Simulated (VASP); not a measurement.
# Be3Te2Se (P4mm) in VASP: single point with PBE

Aim: the single point of Be3Te2Se with PBE.

Everything below comes from runs of VASP 6.6.1. Logs are shortened: lines on timing, memory, paths and dates and some standing lists are left out, and cuts for length are marked.

**1. The cell of the first run**

The structure is tetragonal, space group P4mm (No. 99). The conventional cell has a = 3.905 Å, b = 3.905 Å, c = 10.173 Å, α = 90.00°, β = 90.00°, γ = 90.00°. Within 3.0 Å of Be (site symmetry 2mm) lie 2 Se at 2.27 Å and 2 Te at 2.50 Å and 4 Be at 2.76 Å. Be (site symmetry 4mm) has 2 Te at 2.16 to 2.37 Å within 2.9 Å. Te (site symmetry 4mm) has 5 Be at 2.37 to 2.50 Å within 3.1 Å. Te (site symmetry 4mm) has 1 Be at 2.16 Å within 2.9 Å. Se (site symmetry 4mm) has 4 Be at 2.27 Å within 3.0 Å.

The cell was generated, and may not be a known phase.

**2. Single point, PBE**

The input, INCAR:

```
SYSTEM = Be3Te2Se
ALGO     = Normal         ! electronic algorithm
EDIFF    = 1E-6           ! SCF threshold, eV
ENCUT    = 600            ! plane-wave cutoff, eV
GGA      = PE             ! functional
GGA_COMPAT= .FALSE.      
ISIF     = 2              ! what is computed and relaxed
ISMEAR   = 0              ! smearing method
LASPH    = .TRUE.         ! aspherical terms in the spheres
LCHARG   = .TRUE.         ! write CHGCAR
LELF     = .TRUE.         ! ELF
LREAL    = .FALSE.        ! projectors in reciprocal space
LVHAR    = .TRUE.       
LWAVE    = .FALSE.        ! write WAVECAR
NBANDS   = 21             ! bands
NELM     = 120            ! most SCF steps
PREC     = Accurate       ! precision mode
SIGMA    = 0.15           ! smearing width, eV
```

The input, KPOINTS:

```
k-points
0
G
  3 3 2
  0 0 0
```

The input, POSCAR:

```
Be3Te2Se
1.0
    3.9052805213      0.0000000000      0.0000000000
    0.0000000000      3.9052805213      0.0000000000
    0.0000000000      0.0000000000     10.1727812446
Be Te Se
3 2 1
Direct
    0.5000000000      0.0000000000      0.1193927603
    0.0000000000      0.5000000000      0.1193927603
    0.0000000000      0.0000000000      0.7324202671
    0.0000000000      0.0000000000      0.9657007544
    0.0000000000      0.0000000000      0.5203505625
    0.5000000000      0.5000000000      0.2334161254
```

Potentials or basis: VASP PAW PBE potentials, release 64 (Be, Te, Se).

On the command line:

```console
> cat potpaw_PBE.64/Be/POTCAR potpaw_PBE.64/Te/POTCAR potpaw_PBE.64/Se/POTCAR > POTCAR
> mpirun -np 1 vasp_std > vasp.out
```

OUTCAR:

```text
SYSTEM = Be3Te2Se
   EDIFF = 1E-6
   ENCUT = 600
   GGA = PE
   ISIF = 2
   ISMEAR = 0
   LASPH = .TRUE.
   LREAL = .FALSE.
   NELM = 120
   PREC = Accurate

 ion  position               nearest neighbor table
   1  0.500  0.000  0.119-   6 2.27   6 2.27   4 2.50   4 2.50
   2  0.000  0.500  0.119-   6 2.27   6 2.27   4 2.50   4 2.50
   3  0.000  0.000  0.732-   5 2.16   4 2.37
   4  0.000  0.000  0.966-   3 2.37   2 2.50   1 2.50   2 2.50   1 2.50
   5  0.000  0.000  0.520-   3 2.16
   6  0.500  0.500  0.233-   1 2.27   2 2.27   1 2.27   2 2.27

  LATTYP: Found a simple tetragonal cell.
 ALAT       =     3.9052805213
 C/A-ratio  =     2.6048784944

  Lattice vectors:

 A1 = (   3.9052805213,   0.0000000000,   0.0000000000)
 A2 = (   0.0000000000,   3.9052805213,   0.0000000000)
 A3 = (   0.0000000000,   0.0000000000,  10.1727812446)

Analysis of symmetry for initial positions (statically):
=====================================================================
 Subroutine PRICEL returns:
 Original cell was already a primitive cell.

 Routine SETGRP: Setting up the symmetry group for a
 simple tetragonal supercell.

 Subroutine GETGRP returns: Found  8 space group operations
 (whereof  8 operations were pure point group operations)
 out of a pool of 16 trial point group operations.

The static configuration has the point symmetry C_4v.

Analysis of symmetry for dynamics (positions and initial velocities):
=====================================================================
 Subroutine PRICEL returns:
 Original cell was already a primitive cell.

 Routine SETGRP: Setting up the symmetry group for a
 simple tetragonal supercell.

 Subroutine GETGRP returns: Found  8 space group operations
 (whereof  8 operations were pure point group operations)
 out of a pool of 16 trial point group operations.

The dynamic configuration has the point symmetry C_4v.

 Subroutine INISYM returns: Found  8 space group operations
 (whereof  8 operations are pure point group operations),
 and found     1 'primitive' translations

----------------------------------------------------------------------------------------

                                     Primitive cell

  volume of cell :     155.1473

  direct lattice vectors                    reciprocal lattice vectors
     3.905280521  0.000000000  0.000000000     0.256063552  0.000000000  0.000000000
     0.000000000  3.905280521  0.000000000     0.000000000  0.256063552  0.000000000
     0.000000000  0.000000000 10.172781245     0.000000000  0.000000000  0.098301534

  length of vectors
     3.905280521  3.905280521 10.172781245     0.256063552  0.256063552  0.098301534

  position of ions in fractional coordinates (direct lattice)
     0.500000000  0.000000000  0.119392760
     0.000000000  0.500000000  0.119392760
     0.000000000  0.000000000  0.732420267
     0.000000000  0.000000000  0.965700754
     0.000000000  0.000000000  0.520350562
     0.500000000  0.500000000  0.233416125

  ion indices of the primitive-cell ions
   primitive index   ion index
                 1           1
                 2           2
                 3           3
                 4           4
                 5           5
                 6           6

----------------------------------------------------------------------------------------

 KPOINTS: k-points

Automatic generation of k-mesh.
 Grid dimensions read from file:
 generate k-points for:    3    3    2

 Generating k-lattice:

  Cartesian coordinates                     Fractional coordinates (reciprocal lattice)
     0.085354517  0.000000000  0.000000000     0.333333333  0.000000000  0.000000000
     0.000000000  0.085354517  0.000000000     0.000000000  0.333333333  0.000000000
     0.000000000  0.000000000  0.049150767     0.000000000  0.000000000  0.500000000

  Length of vectors
     0.085354517  0.085354517  0.049150767

  Shift w.r.t. Gamma in fractional coordinates (k-lattice)
     0.000000000  0.000000000  0.000000000

 Subroutine IBZKPT returns following result:
 ===========================================

 Found      6 irreducible k-points:

 Following reciprocal coordinates:
            Coordinates               Weight
  0.000000  0.000000  0.000000      1.000000
  0.333333  0.000000  0.000000      4.000000
  0.333333  0.333333  0.000000      4.000000
  0.000000  0.000000  0.500000      1.000000
  0.333333  0.000000  0.500000      4.000000
  0.333333  0.333333  0.500000      4.000000
   k-points           NKPTS =      6   k-points in BZ     NKDIM =      6   number of bands    NBANDS=     21
   number of dos      NEDOS =    301   number of ions     NIONS =      6
   total plane-waves  NPLWV =  86016
   dimension x,y,z NGX =    32 NGY =   32 NGZ =   84
   dimension x,y,z NGXF=    64 NGYF=   64 NGZF=  168
   ions per type =               3   2   1
   NGX,Y,Z   is equivalent  to a cutoff of  13.62, 13.62, 13.73 a.u.
   NGXF,Y,Z  is equivalent  to a cutoff of  27.24, 27.24, 27.45 a.u.
 SYSTEM =  Be3Te2Se
   PREC   = accura    normal or accurate (medium, high low for compatibility)
   ISTART =      0    job   : 0-new  1-cont  2-samecut
   ICHARG =      2    charge: 1-file 2-atom 10-const
   ISPIN  =      1    spin polarized calculation?
   LNONCOLLINEAR =      F non collinear calculations
   LSORBIT =      F    spin-orbit coupling
   LASPH  =      T    aspherical Exc in radial PAW
   ENCUT  =  600.0 eV  44.10 Ry    6.64 a.u.   7.80  7.80 20.32*2*pi/ulx,y,z
   NELM   =    120;   NELMIN=  2; NELMDL= -5     # of ELM steps
   EDIFF  = 0.1E-05   stopping-criterion for ELM
   LREAL  =      F    real-space projection
   EDIFFG = 0.1E-04   stopping-criterion for IOM
   NSW    =      0    number of steps for IOM
   IBRION =     -1    ionic relax: 0-MD 1-quasi-New 2-CG
   NFREE  =      0    steps in history (QN), initial steepest desc. (CG)
   ISIF   =      2    stress and relaxation
   ISYM   =      2    0-nonsym 1-usesym 2-fastsym
   POTIM  = 0.5000    time-step for ionic-motion
   TEBEG  =    0.0;   TEEND  =   0.0 temperature during run
   PSTRESS=    0.0 pullay stress
   NELECT =      24.0000    total number of electrons
   NUPDOWN=      -1.0000    fix difference up-down
   EMIN   =  10.00;   EMAX   =-10.00  energy-range for DOS
   EFERMI =   0.00;   METHOD = LEGACY
   ISMEAR =     0;   SIGMA  =   0.15  broadening in eV -4-tet -1-fermi 0-gaus
   EFERMI_NEDOS =   21; number of points for ismear=-14 and -15
   IALGO  =     38    algorithm
   IMIX   =      4    mixing-type and parameters
     AMIX     =   0.40;   BMIX     =  1.00
     AMIX_MAG =   1.60;   BMIX_MAG =  1.00
  volume/ion in A,a.u.               =      25.86       174.50
  Fermi-wavevector in a.u.,A,eV,Ry     =   0.878814  1.660718 10.507981  0.772315
  Thomas-Fermi vector in A             =   1.998953
   LORBIT       =      0    0 simple, 1 ext, 2 COOP (PROOUT), +10 PAW based schemes
   GGA     = PE    functional components
   LHFCALC =     F    Hartree Fock is set to
   AEXX    =    0.0000 exact exchange contribution
   IVDW    =     0    specifies the selected vdW correction
   LEPSILON=     F    determine dielectric tensor
   LRPA    =     F    only Hartree local field effects (RPA)
 non-spin polarized calculation
 Gauss-broadening in eV      SIGMA  =   0.15
  energy-cutoff  :      600.00
  volume of cell :      155.15
 maximum number of plane-waves:      5200
 NGX is ok and might be reduce to    32

 number of electron      24.0000000 magnetization

 Free energy of the ion-electron system (eV)
  ---------------------------------------------------
  ext. energy  EPLUGINS =         0.00000000
  ---------------------------------------------------
  free energy    TOTEN  =       -19.96096760 eV

  energy without entropy =      -19.90871697  energy(sigma->0) =      -19.93484229

 E-fermi :   4.1722     XC(G=0):  -8.1552

 val. band max:        4.0694047263   @ k =   0.3333   0.3333   0.0000
 cond. band min:       4.2159478057   @ k =   0.3333   0.0000   0.5000
 fundamental gap:      0.1465430794
 Fermi energy:         4.1722277143

 k-point     1 :       0.0000    0.0000    0.0000
  band No.  band energies     occupation
      1     -11.1384      2.00000
      2      -9.4045      2.00000
      3      -7.0937      2.00000
      4      -2.7287      2.00000
      5      -1.1340      2.00000
      6      -1.1340      2.00000
[... 13 lines left out ...]
     20       8.7486      0.00000
     21       8.7486      0.00000

 k-point     2 :       0.3333    0.0000    0.0000
  band No.  band energies     occupation
      1     -10.7708      2.00000
      2      -9.2012      2.00000
      3      -6.7634      2.00000
      4      -3.2267      2.00000
      5      -2.5341      2.00000
      6      -0.7220      2.00000
[... 13 lines left out ...]
     20       8.4676      0.00000
     21       8.8607      0.00000

 k-point     3 :       0.3333    0.3333    0.0000
  band No.  band energies     occupation
      1     -10.5011      2.00000
      2      -8.8609      2.00000
      3      -6.4393      2.00000
      4      -2.8107      2.00000
      5      -2.6270      2.00000
      6      -1.8900      2.00000
[... 13 lines left out ...]
     20       8.9105      0.00000
     21       9.3711      0.00000

 k-point     4 :       0.0000    0.0000    0.5000
  band No.  band energies     occupation
      1     -11.1380      2.00000
      2      -9.4076      2.00000
      3      -7.0832      2.00000
      4      -2.8344      2.00000
      5      -1.1330      2.00000
      6      -1.1330      2.00000
[... 13 lines left out ...]
     20       8.7485      0.00000
     21       9.1832      0.00000

 k-point     5 :       0.3333    0.0000    0.5000
  band No.  band energies     occupation
      1     -10.7706      2.00000
      2      -9.2018      2.00000
      3      -6.7634      2.00000
      4      -3.1820      2.00000
      5      -2.5648      2.00000
      6      -0.9383      2.00000
[... 13 lines left out ...]
     20       8.2376      0.00000
     21       8.8292      0.00000

 k-point     6 :       0.3333    0.3333    0.5000
  band No.  band energies     occupation
      1     -10.5011      2.00000
      2      -8.8610      2.00000
      3      -6.4407      2.00000
      4      -2.7842      2.00000
      5      -2.6247      2.00000
      6      -1.8782      2.00000
[... 13 lines left out ...]
     20       8.6989      0.00000
     21       9.3061      0.00000

------------------------ aborting loop because EDIFF is reached ----------------------------------------

  FORCE on cell =-STRESS in cart. coord.  units (eV):
  Direction    XX          YY          ZZ          XY          YZ          ZX
  --------------------------------------------------------------------------------------
  -------------------------------------------------------------------------------------
  Total       -0.1517686     -0.1517686      0.6382914      0.0000000      0.0000000      0.0000000
  in kB       -1.5672867     -1.5672867      6.5915175      0.0000000      0.0000000      0.0000000
  external PRESSURE =       1.1523147 kB  Pullay stress =       0.0000000 kB

 VOLUME and BASIS-vectors are now :
 -----------------------------------------------------------------------------
  energy-cutoff  :      600.00
  volume of cell :      155.15
      direct lattice vectors                 reciprocal lattice vectors
     3.905280521  0.000000000  0.000000000     0.256063552  0.000000000  0.000000000
     0.000000000  3.905280521  0.000000000     0.000000000  0.256063552  0.000000000
     0.000000000  0.000000000 10.172781245     0.000000000  0.000000000  0.098301534

 POSITION                                       TOTAL-FORCE (eV/Angst)
 -----------------------------------------------------------------------------------
      1.95264      0.00000      1.21456         0.000000     -0.000000      0.015460
      0.00000      1.95264      1.21456        -0.000000     -0.000000      0.015460
      0.00000      0.00000      7.45075        -0.000000     -0.000000      0.091418
      0.00000      0.00000      9.82386        -0.000000     -0.000000     -0.046445
      0.00000      0.00000      5.29341         0.000000     -0.000000     -0.089255
      1.95264      1.95264      2.37449        -0.000000      0.000000      0.013362
 -----------------------------------------------------------------------------------
    total drift:                                0.000000     -0.000000     -0.001027

  FREE ENERGIE OF THE ION-ELECTRON SYSTEM (eV)
  ---------------------------------------------------
  free  energy   TOTEN  =       -19.9609676032 eV

  energy  without entropy=      -19.9087169708  energy(sigma->0) =      -19.93484229
```

Wall time 56 s (1 thread of Intel Xeon (Emerald Rapids), shared host); peak memory 0.28 GiB.

Results:

```yaml
Free_energy: -19.9610 eV
Pressure: 0.1 GPa
Largest_force: 0.091 eV/Å
Band_gap_on_the_k_mesh: zero (bands 12 and 13 overlap by 0.32 eV)
```

Forces in eV/Å, atoms in the order of the input:
```
Be   0.000  0.000  0.015
Be   0.000  0.000  0.015
Be   0.000  0.000  0.091
Te   0.000  0.000 -0.046
Te   0.000  0.000 -0.089
Se   0.000  0.000  0.013
```

Stress tensor (GPa, compression positive):
```
-0.16  0.00  0.00
 0.00 -0.16  0.00
 0.00  0.00  0.66
```

Levels at points of the mesh, in eV from the Fermi level:
| k point | band 8 | band 9 | band 10 | band 11 | band 12 | band 13 | band 14 | band 15 | band 16 | band 17 |
| --- | --- | --- | --- | --- | --- | --- | --- | --- | --- | --- |
| (0.00, 0.00, 0.00) | -2.71 | -2.57 | -2.57 | -0.47 | -0.27 | -0.27 | 0.21 | 1.21 | 1.59 | 2.93 |
| (0.00, 0.00, 0.50) | -3.53 | -2.58 | -2.58 | -0.20 | -0.20 | -0.16 | 0.21 | 1.59 | 1.71 | 2.66 |

Caveat: the k points lie up to 0.54 Å⁻¹ apart; semilocal functionals underestimate gaps, and a narrow one can read as zero; spin-orbit coupling is left out, which moves the levels of the heavy elements; this functional lacks dispersion, which binds layers or chains, so the pressure and a relaxed spacing across them are unreliable.

The gap in the log of VASP goes by the Fermi energy; the results here count the filled bands.